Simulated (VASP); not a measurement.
# BaZrO3 (Pm-3m) in VASP: notebook

BaZrO3 is run at these levels: PBE; tasks: single point.

Program: VASP 6.6.1. These are calculated values, not measurements. Logs are shortened: lines on timing, memory, paths and dates and some standing lists are left out, and cuts for length are marked.

## 1. The cell of the first run

Symmetry: Pm-3m, No. 221, cubic system. Conventional cell: a = 4.191 Å, b = 4.191 Å, c = 4.191 Å, α = 90.00°, β = 90.00°, γ = 90.00°. Within 3.9 Å of Ba (site symmetry m-3m) lie 12 O at 2.96 Å and 8 Zr at 3.63 Å. Within 2.8 Å of Zr (site symmetry m-3m) lie 6 O at 2.10 Å. O (site symmetry 4/mmm) has 2 Zr at 2.10 Å within 2.8 Å.

## 2. Single point, PBE

Input file INCAR:

```
PREC = Accurate
ENCUT = 600
EDIFF = 1E-6
ISMEAR = 0
SIGMA = 0.02
LREAL = F
LASPH = T
NELM = 120
ALGO = Normal
ISIF = 2
LWAVE = F
LCHARG = T
GGA = PE
LELF = T
LVHAR = T
NBANDS = 28
GGA_COMPAT = F
```

Input file KPOINTS:

```
Automatic mesh
0
Gamma
  10 10 10
```

Input file POSCAR:

```
BaZrO3
1.0
    4.1913400000      0.0000000000      0.0000000000
    0.0000000000      4.1913400000      0.0000000000
    0.0000000000      0.0000000000      4.1913400000
Ba Zr O
1 1 3
Direct
    0.0000000000      0.0000000000      0.0000000000
    0.5000000000      0.5000000000      0.5000000000
    0.0000000000      0.5000000000      0.5000000000
    0.5000000000      0.0000000000      0.5000000000
    0.5000000000      0.5000000000      0.0000000000
```

Potentials or basis: VASP PAW PBE potentials, release 64 (Ba_sv, Zr_sv, O).

Command:

```sh
$ cat potpaw_PBE.64/Ba_sv/POTCAR potpaw_PBE.64/Zr_sv/POTCAR potpaw_PBE.64/O/POTCAR > POTCAR
$ mpirun -np 1 vasp_std > vasp.out
```

OUTCAR:

```text
PREC = Accurate
   ENCUT = 600
   EDIFF = 1E-6
   ISMEAR = 0
   LREAL = F
   LASPH = T
   NELM = 120
   ISIF = 2
   GGA = PE

 ion  position               nearest neighbor table
   1  0.000  0.000  0.000-   3 2.96   4 2.96   5 2.96   3 2.96   4 2.96   3 2.96   5 2.96   3 2.96
                             4 2.96   5 2.96   4 2.96   5 2.96   2 3.63   2 3.63   2 3.63   2 3.63
   2  0.500  0.500  0.500-   3 2.10   4 2.10   5 2.10   5 2.10   4 2.10   3 2.10   1 3.63   1 3.63
                             1 3.63   1 3.63   1 3.63   1 3.63   1 3.63   1 3.63
   3  0.000  0.500  0.500-   2 2.10   2 2.10   1 2.96   1 2.96   1 2.96   1 2.96
   4  0.500  0.000  0.500-   2 2.10   2 2.10   1 2.96   1 2.96   1 2.96   1 2.96
   5  0.500  0.500  0.000-   2 2.10   2 2.10   1 2.96   1 2.96   1 2.96   1 2.96

  LATTYP: Found a simple cubic cell.
 ALAT       =     4.1913400000

  Lattice vectors:

 A1 = (   4.1913400000,   0.0000000000,   0.0000000000)
 A2 = (   0.0000000000,   4.1913400000,   0.0000000000)
 A3 = (   0.0000000000,   0.0000000000,   4.1913400000)

Analysis of symmetry for initial positions (statically):
=====================================================================
 Subroutine PRICEL returns:
 Original cell was already a primitive cell.

 Routine SETGRP: Setting up the symmetry group for a
 simple cubic supercell.

 Subroutine GETGRP returns: Found 48 space group operations
 (whereof 48 operations were pure point group operations)
 out of a pool of 48 trial point group operations.

The static configuration has the point symmetry O_h .

Analysis of symmetry for dynamics (positions and initial velocities):
=====================================================================
 Subroutine PRICEL returns:
 Original cell was already a primitive cell.

 Routine SETGRP: Setting up the symmetry group for a
 simple cubic supercell.

 Subroutine GETGRP returns: Found 48 space group operations
 (whereof 48 operations were pure point group operations)
 out of a pool of 48 trial point group operations.

The dynamic configuration has the point symmetry O_h .

 Subroutine INISYM returns: Found 48 space group operations
 (whereof 48 operations are pure point group operations),
 and found     1 'primitive' translations

----------------------------------------------------------------------------------------

                                     Primitive cell

  volume of cell :      73.6307

  direct lattice vectors                    reciprocal lattice vectors
     4.191340000  0.000000000  0.000000000     0.238587182  0.000000000  0.000000000
[... 97 lines left out ...]
   NFREE  =      0    steps in history (QN), initial steepest desc. (CG)
   ISIF   =      2    stress and relaxation
   ISYM   =      2    0-nonsym 1-usesym 2-fastsym
   POTIM  = 0.5000    time-step for ionic-motion
   TEBEG  =    0.0;   TEEND  =   0.0 temperature during run
   PSTRESS=    0.0 pullay stress
   NELECT =      40.0000    total number of electrons
   NUPDOWN=      -1.0000    fix difference up-down
   EMIN   =  10.00;   EMAX   =-10.00  energy-range for DOS
   EFERMI =   0.00;   METHOD = LEGACY
   ISMEAR =     0;   SIGMA  =   0.02  broadening in eV -4-tet -1-fermi 0-gaus
   EFERMI_NEDOS =   21; number of points for ismear=-14 and -15
   IALGO  =     38    algorithm
   IMIX   =      4    mixing-type and parameters
     AMIX     =   0.40;   BMIX     =  1.00
     AMIX_MAG =   1.60;   BMIX_MAG =  1.00
  volume/ion in A,a.u.               =      14.73        99.38
  Fermi-wavevector in a.u.,A,eV,Ry     =   1.335802  2.524299 24.277770  1.784366
  Thomas-Fermi vector in A             =   2.464478
   LORBIT       =      0    0 simple, 1 ext, 2 COOP (PROOUT), +10 PAW based schemes
   GGA     = PE    functional components
   LHFCALC =     F    Hartree Fock is set to
   AEXX    =    0.0000 exact exchange contribution
   IVDW    =     0    specifies the selected vdW correction
   LEPSILON=     F    determine dielectric tensor
   LRPA    =     F    only Hartree local field effects (RPA)
 non-spin polarized calculation
 Gauss-broadening in eV      SIGMA  =   0.02
  energy-cutoff  :      600.00
  volume of cell :       73.63
 maximum number of plane-waves:      2517
 NGX is ok and might be reduce to    36
   NGX = 17   NGY = 17   NGZ = 17

 number of electron      40.0000010 magnetization

 Free energy of the ion-electron system (eV)
  ---------------------------------------------------
  ext. energy  EPLUGINS =         0.00000000
  ---------------------------------------------------
  free energy    TOTEN  =       -41.69404746 eV

  energy without entropy =      -41.69404746  energy(sigma->0) =      -41.69404746

 E-fermi :   3.9151     XC(G=0): -10.7711

 val. band max:        3.7879070944   @ k =   0.5000   0.5000   0.5000
 cond. band min:       6.9783125270   @ k =   0.0000   0.0000   0.0000
 fundamental gap:      3.1904054325
 Fermi energy:         3.9150831914

 k-point     1 :       0.0000    0.0000    0.0000
  band No.  band energies     occupation
      1     -43.2308      2.00000
      2     -21.5268      2.00000
      3     -21.3923      2.00000
      4     -21.3923      2.00000
      5     -21.3923      2.00000
      6     -12.5835      2.00000
[... 733 lines left out ...]
     27      11.7063      0.00000
     28      11.8291      0.00000

 [... further k-points ...]

------------------------ aborting loop because EDIFF is reached ----------------------------------------

  FORCE on cell =-STRESS in cart. coord.  units (eV):
  Direction    XX          YY          ZZ          XY          YZ          ZX
  --------------------------------------------------------------------------------------
  -------------------------------------------------------------------------------------
  Total        2.2690388      2.2690388      2.2690388     -0.0000000     -0.0000000      0.0000000
  in kB       49.3734901     49.3734901     49.3734901     -0.0000000     -0.0000000      0.0000000
  external PRESSURE =      49.3734901 kB  Pullay stress =       0.0000000 kB

 VOLUME and BASIS-vectors are now :
 -----------------------------------------------------------------------------
  energy-cutoff  :      600.00
  volume of cell :       73.63
      direct lattice vectors                 reciprocal lattice vectors
     4.191340000  0.000000000  0.000000000     0.238587182  0.000000000  0.000000000
     0.000000000  4.191340000  0.000000000     0.000000000  0.238587182  0.000000000
     0.000000000  0.000000000  4.191340000     0.000000000  0.000000000  0.238587182

 POSITION                                       TOTAL-FORCE (eV/Angst)
 -----------------------------------------------------------------------------------
      0.00000      0.00000      0.00000         0.000000      0.000000      0.000000
      2.09567      2.09567      2.09567         0.000000      0.000000      0.000000
      0.00000      2.09567      2.09567         0.000000      0.000000      0.000000
      2.09567      0.00000      2.09567         0.000000      0.000000      0.000000
      2.09567      2.09567      0.00000         0.000000      0.000000      0.000000
 -----------------------------------------------------------------------------------
    total drift:                                0.000000      0.000000      0.000000

  FREE ENERGIE OF THE ION-ELECTRON SYSTEM (eV)
  ---------------------------------------------------
  free  energy   TOTEN  =       -41.6940474591 eV

  energy  without entropy=      -41.6940474591  energy(sigma->0) =      -41.69404746
```

stdout:

```text
POSCAR found type information on POSCAR BaZrO
 POSCAR found :  3 types and       5 ions
 scaLAPACK will be used
 LDA part: xc-table for (Slater+PW92), standard interpolation
 POSCAR, INCAR and KPOINTS ok, starting setup
 FFT: planning ... GRIDC
 FFT: planning ... GRID_SOFT
 FFT: planning ... GRID
 WAVECAR not read
 entering main loop
```

It took 2.6 min on 1 thread of Intel Xeon (Emerald Rapids), shared host; peak memory 0.3 GiB.

What came out:

```yaml
Free_energy: -41.6940 eV
Pressure: 4.9 GPa
Band_gap_on_the_k_mesh: 3.19 eV (least direct gap 3.41 eV)
```

Caveat: the cell stands under pressure; spin-orbit coupling is left out, which moves the levels of the heavy elements. A k mesh can miss the band edges.

## 3. Single point, PBE

Input file INCAR:

```
PREC = Accurate
ENCUT = 600
EDIFF = 1E-6
ISMEAR = 0
SIGMA = 0.02
LREAL = False
LASPH = True
NELM = 120
ALGO = Normal
ISIF = 2
LWAVE = False
LCHARG = False
GGA = PE
NBANDS = 28
GGA_COMPAT = False
```

Input file KPOINTS:

```
Automatic mesh
0
Gamma
  8 8 8
```

POSCAR is that of step 2.

Potentials or basis: VASP PAW PBE potentials, release 64 (Ba_sv, Zr_sv, O).

Command:

```sh
$ cat potpaw_PBE.64/Ba_sv/POTCAR potpaw_PBE.64/Zr_sv/POTCAR potpaw_PBE.64/O/POTCAR > POTCAR
$ mpirun -np 1 vasp_std > vasp.out
```

It took 1.7 min on 1 thread of Intel Xeon 8481C, shared host; peak memory 0.26 GiB.

It converged, with:

```
Free energy            : -41.6940 eV
Pressure               : 4.9 GPa
Band gap on the k mesh : 3.19 eV (least direct gap 3.41 eV)
```

Levels at points of the mesh, in eV from the valence-band top:
```tsv
k point	band 17	band 18	band 19	band 20	band 21	band 22	band 23	band 24
(0.00, 0.00, 0.00)	-0.98	-0.22	-0.22	-0.22	3.19	3.19	3.19	4.66
(0.50, 0.00, 0.00)	-1.73	-1.68	-0.45	-0.45	3.64	5.71	5.71	6.43
(0.50, 0.50, 0.00)	-0.93	-0.93	-0.79	-0.08	5.68	5.68	6.46	6.50
(0.50, 0.50, 0.50)	-2.54	0.00	0.00	0.00	5.98	5.98	5.98	7.00
```

Caveat: the cell stands under pressure; spin-orbit coupling is left out, which moves the levels of the heavy elements.
